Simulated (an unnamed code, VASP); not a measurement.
# Two plane-wave programs on Nb

INCAR

```
SYSTEM = Nb
PREC     = Accurate       ! precision mode
ENCUT    = 500            ! plane-wave cutoff, eV
EDIFF    = 1E-6           ! SCF threshold, eV
ISMEAR   = -1             ! smearing method
SIGMA    = 0.1            ! smearing width, eV
LREAL    = .False.        ! projectors in reciprocal space
LASPH    = .True.         ! aspherical terms in the spheres
NELM     = 200            ! most SCF steps
ALGO     = Normal         ! electronic algorithm
ISIF     = 2              ! what is computed and relaxed
LWAVE    = .False.        ! write WAVECAR
LCHARG   = .True.         ! write CHGCAR
ISPIN    = 2              ! spin polarisation
MAGMOM   = 1              ! initial moments
LORBIT   = 11             ! projections on sites
LMAXMIX  = 4              ! l up to which the mixer works
GGA      = B5             ! functional
ALDAX    = 1.0          
AGGAX    = 1.0          
AGGAC    = 1.0          
ALDAC    = 0.0          
LELF     = .True.         ! ELF
LVHAR    = .True.       
NBANDS   = 16             ! bands
GGA_COMPAT= .False.
```

KPOINTS

```
Automatic mesh
0
Gamma
  7 7 7
  0 0 0
```

The input POSCAR:

```
Nb
1.0
   -1.6746192086      1.6746192086      1.6746192086
    1.6746192086     -1.6746192086      1.6746192086
    1.6746192086      1.6746192086     -1.6746192086
Nb
1
Direct
    0.0000000000      0.0000000000      0.0000000000
```

Input for the unnamed code:

```yaml
crystal:
  lattice:
    - [-1.6746192086, 1.6746192086, 1.6746192086]
    - [1.6746192086, -1.6746192086, 1.6746192086]
    - [1.6746192086, 1.6746192086, -1.6746192086]
  atoms:
    - { symbol: Nb, position: [0.0, 0.0, 0.0], spin: 1.0 }
hamiltonian:
  xc: blyp
  pseudopotentials:
    kind: paw
    paw:
      Nb: "pseudopotentials/Nb.paw"
basis:
  ecutwfc: 420
  fft_grid_basis: typed
kpoints:
  mp_grid: { grid: [7, 7, 7], shift: [0, 0, 0] }
magnetization:
  spin_polarized: true
scf:
  occupations: { method: fermi_dirac, width: 0.1 }
```

Alike in both runs: task single point; functional BLYP; k mesh 7 × 7 × 7; occupations fermi-dirac, width 0.1 eV; collinear spin.

```csv
,VASP,unnamed code
version,VASP 6.6.1,unnamed code
potentials or method,"VASP PAW PBE potentials, release 64 (Nb_sv)","plane waves (420 eV) with PAW, scalar-relativistic"
plane-wave cutoff (eV),500,420
valence electrons in the cell,13,13
```

```tsv
	VASP	unnamed code	unnamed code less VASP
net moment per atom (μB)	0.00	0.00	0.000
```

VASP's potentials were made for PBE, not for BLYP. The unnamed code's warnings: seeded moment not kept.

The k mesh is coarse, so the values compare programs but aren't converged.
